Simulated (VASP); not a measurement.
A run of VASP 6.6.1 is set up as follows.

The input INCAR:

```
SYSTEM = OsBrCl
  PREC = Accurate
  ENCUT = 520
  EDIFF = 1E-6
  ISMEAR = -1
  SIGMA = 0.02
  LREAL = .False.
  LASPH = .True.
  NELM = 60
  ALGO = Normal
  ISIF = 2
  LWAVE = .False.
  LCHARG = .False.
  LDIPOL = .True.
  IDIPOL = 3
  DIPOL = 0.5 0.5 0.296
  GGA = PE
  NBANDS = 18
```

KPOINTS

```
Automatic mesh
0
Gamma
  12 12 1
  0 0 0
```

POSCAR

```
OsBrCl
1.0
    3.5611439399      0.0000000000      0.0000000000
   -1.7805719700      3.0840411185      0.0000000000
    0.0000000000      0.0000000000     30.3612913624
Os Cl Br
1 1 1
Direct
    0.3333333333      0.6666666667      0.2895944245
    0.6666666667      0.3333333333      0.3507390944
    0.6666666667      0.3333333333      0.2489567184
```

Potentials or basis: VASP PAW PBE potentials, release 64 (Os, Cl, Br).

Command:

```bash
$ cat potpaw_PBE.64/Os/POTCAR potpaw_PBE.64/Cl/POTCAR potpaw_PBE.64/Br/POTCAR > POTCAR
$ mpirun -np 1 vasp_std > vasp.out
```

Problem. What does it give for the band gap on the k mesh?

Solution. 0.34 eV (least direct gap 0.79 eV).

Problem. Estimate the largest force.

Solution. 0.066 eV/Å.

Forces in eV/Å, atoms in the order of the input:
```
Os   0.000  0.000  0.062
Cl   0.000  0.000  0.004
Br   0.000  0.000 -0.066
```

Caveat: spin-orbit coupling is left out, which moves the levels of the heavy elements.

The PBE single point behind this (3 atoms in its input) needed 3.9 min of wall time on one MPI rank of AMD EPYC 7R43 (Zen 3). The host was shared with other jobs.
